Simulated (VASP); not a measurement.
A run of VASP 6.6.1 is set up as follows.

The input INCAR:

```
SYSTEM = Pt
  PREC = Accurate
  ENCUT = 500
  EDIFF = 1E-7
  ISMEAR = -1
  SIGMA = 0.05
  LREAL = .FALSE.
  LASPH = .TRUE.
  NELM = 120
  ALGO = Normal
  ISIF = 3
  LWAVE = .FALSE.
  LCHARG = .FALSE.
  GGA = PS
  IBRION = 2
  NSW = 60
  EDIFFG = -0.005
  PSTRESS = 1200.0
  GGA_COMPAT = .FALSE.
  NELMIN = 4
```

Contents of KPOINTS:

```
Automatic mesh
0
G
  19 19 19
  0 0 0
```

The input POSCAR:

```
Pt
1.0
   -1.4422604058      1.4422604058      1.4422604058
    1.4422604058     -1.4422604058      1.4422604058
    1.4422604058      1.4422604058     -1.4422604058
Pt
1
Direct
    0.0000000000      0.0000000000      0.0000000000
```

Potentials or basis: VASP PAW PBE potentials, release 64 (Pt).

Launch:

```sh
$ cat potpaw_PBE.64/Pt/POTCAR > POTCAR
$ mpirun -np 1 vasp_std > vasp.out
```

Question: Estimate the relaxed volume.

Answer: 12.03 Å³/atom.

Question: Predict the band gap on the k mesh.

Answer: Zero (bands 5 and 6 overlap by 3.42 eV).

Question: Estimate the relaxed cell.

Answer: a = 2.500 Å, b = 2.500 Å, c = 2.500 Å, α = 109.47°, β = 109.47°, γ = 109.47°.

Final structure:
```
Pt
1.0
    -1.44364    1.44364    1.44364
     1.44364   -1.44364    1.44364
     1.44364    1.44364   -1.44364
Pt
1
Cartesian
  0.0000 0.0000 0.0000
```

Caveat: the cell is relaxed towards a set pressure, so the run minimises the enthalpy, not the energy; the PAW data sets were made with another functional, which shifts forces and pressure a little; spin-orbit coupling is left out, which moves the levels of the heavy elements.

The PBEsol cell relaxation behind this needed 38 s of wall time on one MPI rank of Intel Xeon 8481C. The host was shared, so the time is rough.
